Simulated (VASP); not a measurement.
Te2Mo, 6 atoms in the cell. Symmetry: P6_3/mmc, No. 194, hexagonal system. Conventional cell: a = 3.292 Å, b = 3.292 Å, c = 12.630 Å, α = 90.00°, β = 90.00°, γ = 120.00°. Within 3.5 Å of Te (site symmetry 3m) lie 3 Mo at 2.64 Å and 9 Te at 3.27 to 3.29 Å. Mo (site symmetry -6m2) has 6 Te at 2.64 Å and 6 Mo at 3.29 Å within 3.5 Å. 

- Program: VASP 6.6.1
- Task: relaxation of cell and atoms
- Functional: PBEsol
- Potentials or basis: VASP PAW PBE potentials, release 64 (Te, Mo_sv)
- Cutoff: 500 eV
- k mesh: 12 × 12 × 4
- Occupations: gaussian, width 0.1 eV
- Spin: no spin polarisation
- Target pressure: 18.75 GPa
- Dipole correction: no
- Further INCAR settings: ALGO = Normal; EDIFF = 1e-07; IBRION = 2; EDIFFG = -0.004; NSW = 70; ISIF = 3

Potentials or basis: VASP PAW PBE potentials, release 64 (Te, Mo_sv).

Command:

```console
$ cat potpaw_PBE.64/Te/POTCAR potpaw_PBE.64/Mo_sv/POTCAR > POTCAR
$ mpirun -np 1 vasp_std > vasp.out
```

Hardware: 1 thread of Oxide Virtual Turin-like Processor, with other jobs on the host.

**Question.** How long does it take, and how much memory?

**Answer.** It took 14 min on 1 thread of Oxide Virtual Turin-like Processor, on a shared host, peak memory 0.31 GiB. Counts: scf iterations 42, k points 57, ion steps 4.
